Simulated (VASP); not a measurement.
# TaO: single point with PBE-based global hybrid with 10 % exact exchange

The system is TaO.

```
Ta O
1.0
     3.06611    0.00000    0.00000
    -1.53306    2.65533    0.00000
     0.00000    0.00000    3.85502
Ta O
1 1
Direct
  0.00000 0.00000 0.50000
  0.00000 0.00000 0.00000
```

- Program: VASP 6.6.1
- Task: single point
- Functional: PBE-based global hybrid with 10 % exact exchange
- Potentials or basis: VASP PAW PBE potentials, release 64 (Ta_sv_GW, O)
- Cutoff: 520 eV
- k mesh: 6 × 6 × 4
- Occupations: fermi-dirac, width 0.05 eV
- Spin: no spin polarisation
- Dipole correction: no
- Grid for exact exchange (PRECFOCK): Normal
- Share of exact exchange: 0.1
- Further INCAR settings: ALGO = Normal; EDIFF = 1e-06; NBANDS = 16

The pressure is -4.2 GPa and the band gap on the k mesh is zero (an odd number of electrons rules out a gap without spin polarisation).

Stress tensor (GPa, compression positive):
```
-3.94  0.00  0.00
 0.00 -3.94  0.00
 0.00  0.00 -4.67
```

Levels at points of the mesh, in eV from the Fermi level:
```tsv
k point	band 6	band 7	band 8	band 9	band 10	band 11	band 12	band 13	band 14	band 15
(0.00, 0.00, 0.00)	-6.01	-4.26	-3.03	-3.03	0.54	0.54	3.38	3.38	6.99	8.13
(0.50, 0.00, 0.00)	-5.61	-3.83	-3.64	-3.49	-0.84	2.56	3.84	5.25	6.39	10.14
(0.00, 0.00, 0.50)	-8.71	-5.65	-4.11	-4.11	0.63	0.63	4.17	5.86	5.86	13.11
(0.50, 0.00, 0.50)	-8.23	-7.02	-4.68	-3.43	2.66	3.58	5.28	5.34	7.91	8.58
```

It took 18 min on 1 thread of AMD EPYC 7R13 Processor (Zen 3), on a shared host, peak memory 0.15 GiB.

Caveat: the k points lie up to 0.41 Å⁻¹ apart, too coarse for converged energies and pressures of a metal; the PAW data sets were made with another functional, which shifts forces and pressure a little; spin-orbit coupling is left out, which moves the levels of the heavy elements; an odd number of electrons without spin polarisation forces a metal; a magnetic or distorted state may lie lower.
